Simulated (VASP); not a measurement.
Input of a VASP 6.6.1 run:

INCAR

```
PREC     = Accurate       # precision mode
ENCUT    = 600            # plane-wave cutoff, eV
EDIFF    = 1E-7           # SCF threshold, eV
ISMEAR   = 0              # smearing method
SIGMA    = 0.2            # smearing width, eV
LREAL    = False          # projectors in reciprocal space
LASPH    = True           # aspherical terms in the spheres
NELM     = 120            # most SCF steps
ALGO     = Normal         # electronic algorithm
ISIF     = 3              # what is computed and relaxed
LWAVE    = False          # write WAVECAR
LCHARG   = False          # write CHGCAR
GGA      = PE             # functional
IBRION   = 2              # ionic algorithm
NSW      = 36             # ionic steps
EDIFFG   = -0.08          # ionic threshold
GGA_COMPAT= False        
NELMIN   = 4
```

KPOINTS

```
regular mesh
0
Gamma
  6 6 6
```

File POSCAR:

```
Cu3C
1.0
    0.0000000000      2.7457316500      2.7457316500
    2.7457316500      0.0000000000      2.7457316500
    2.7457316500      2.7457316500      0.0000000000
Cu C
3 1
Direct
    0.2500000000      0.2500000000      0.2500000000
    0.7500000000      0.7500000000      0.7500000000
    0.5000000000      0.5000000000      0.5000000000
    0.0000000000      0.0000000000      0.0000000000
```

Potentials or basis: VASP PAW PBE potentials, release 64 (Cu, C).

The run is started by

```bash
$ cat potpaw_PBE.64/Cu/POTCAR potpaw_PBE.64/C/POTCAR > POTCAR
$ mpirun -np 1 vasp_std > vasp.out
```

(1) What does it give for the space group after relaxing (to 0.1 Å)?

(2) Predict the band gap on the k mesh.

(3) Estimate the relaxed cell.

## Answers

(1) Fm-3m (No. 225).

(2) zero (an odd number of electrons rules out a gap without spin polarisation).

(3) a = 3.918 Å, b = 3.918 Å, c = 3.918 Å, α = 60.00°, β = 60.00°, γ = 60.00°.

The PBE cell relaxation behind this (4 atoms in its input) took 2.6 min of wall time on one MPI rank of Intel Xeon 8481C. The host was shared with other jobs, which can slow a run.
